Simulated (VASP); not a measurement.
Here is a VASP 6.6.1 calculation.

File INCAR:

```
SYSTEM = Cs8SiSn8I23
PREC     = Accurate       ! precision mode
ENCUT    = 400            ! plane-wave cutoff, eV
EDIFF    = 1E-6           ! SCF threshold, eV
ISMEAR   = -1             ! smearing method
SIGMA    = 0.05           ! smearing width, eV
LREAL    = Auto         
LASPH    = .True.         ! aspherical terms in the spheres
NELM     = 200            ! most SCF steps
ALGO     = Normal         ! electronic algorithm
ISIF     = 2              ! what is computed and relaxed
LWAVE    = .False.        ! write WAVECAR
LCHARG   = .False.        ! write CHGCAR
ISPIN    = 2              ! spin polarisation
MAGMOM   = 0 0 0 0 0 0 0 0 0.333 0.333 0 0 0 0 0 0 0 0 0 0 0 0 0 0 0 0 0 0 0 0 0 0 0 0 0 0 0 0 0 0.333 ! initial moments
LORBIT   = 11             ! projections on sites
NUPDOWN  = 1.0            ! fixed moment
GGA      = PS             ! functional
NBANDS   = 204            ! bands
ISYM     = -1           
GGA_COMPAT= .False.      
KPAR     = 1
```

Contents of KPOINTS:

```
explicit points
1
Reciprocal
  0.25000000   0.25000000   0.25000000 1
```

POSCAR

```
Cs8SiSn8I23
1.0
   12.3144620000      0.0000000000      0.0000000000
    0.0000000000     12.3144620000      0.0000000000
    0.0000000000      0.0000000000     12.3144620000
Cs Sn I Si
8 8 23 1
Direct
    0.0532620000      0.0207400000      0.0221210000
    0.9889800000      0.9809130000      0.5096110000
    0.0581120000      0.4949820000      0.0150360000
    0.0102660000      0.5125260000      0.4900170000
    0.4976300000      0.0046870000      0.0379020000
    0.5199900000      0.9626580000      0.4836860000
    0.5068810000      0.4864490000      0.0319490000
    0.4968740000      0.5367270000      0.5008970000
    0.2656600000      0.2510410000      0.2780820000
    0.2173480000      0.2499420000      0.7272830000
    0.2549790000      0.7511330000      0.2503230000
    0.2398640000      0.7504750000      0.7479330000
    0.7638150000      0.2506260000      0.2574150000
    0.7437710000      0.2506890000      0.7556370000
    0.7576230000      0.7483600000      0.2446760000
    0.7404950000      0.7478020000      0.7509610000
    0.2763310000      0.2512040000      0.0010570000
    0.2627730000      0.7524850000      0.9990740000
    0.2341190000      0.7523660000      0.4985570000
    0.7137100000      0.2358120000      0.0044960000
    0.7915550000      0.2635550000      0.5062170000
    0.7241270000      0.7621520000      0.9974650000
    0.7604720000      0.7347680000      0.4963760000
    0.0188780000      0.2491400000      0.2510850000
    0.9759780000      0.2647600000      0.8058950000
    0.0065770000      0.7561220000      0.2329290000
    0.9894930000      0.7281210000      0.7570680000
    0.5177510000      0.2562120000      0.2744900000
    0.4274880000      0.2425130000      0.5838320000
    0.5060540000      0.7445190000      0.2560070000
    0.4895460000      0.7635270000      0.7297330000
    0.2684100000      0.0000160000      0.2612000000
    0.2169830000      0.9998340000      0.7470770000
    0.2616210000      0.5021850000      0.2606360000
    0.2460570000      0.5000140000      0.7403440000
    0.7577140000      0.9991660000      0.2648170000
    0.7460090000      0.9984080000      0.7291580000
    0.7700200000      0.4995900000      0.2356890000
    0.6997910000      0.4958030000      0.7578930000
    0.2287020000      0.2475710000      0.5033130000
```

Potentials or basis: VASP PAW PBE potentials, release 64 (Cs_sv, Sn_d, I, Si).

The run is started by

```sh
$ cat potpaw_PBE.64/Cs_sv/POTCAR potpaw_PBE.64/Sn_d/POTCAR potpaw_PBE.64/I/POTCAR potpaw_PBE.64/Si/POTCAR > POTCAR
$ mpirun -np 4 vasp_std > vasp.out
```

Q: Estimate the largest force.

A: 0.017 eV/Å.

Q: Estimate the pressure.

A: -0.3 GPa.

Stress tensor (GPa, compression positive):
```
-0.36 -0.04 -0.14
-0.04 -0.20 -0.04
-0.14 -0.04 -0.38
```

Caveat: the PAW data sets were made with another functional, which shifts forces and pressure a little; the total moment is fixed, so each spin has its own Fermi level and the state may be an excited one.

Run time: the PBEsol single point behind this (40 atoms in its input) took 3.6 min (wall time) on 4 MPI ranks of Intel Xeon 6975P-C (Granite Rapids). The host was shared with other jobs.
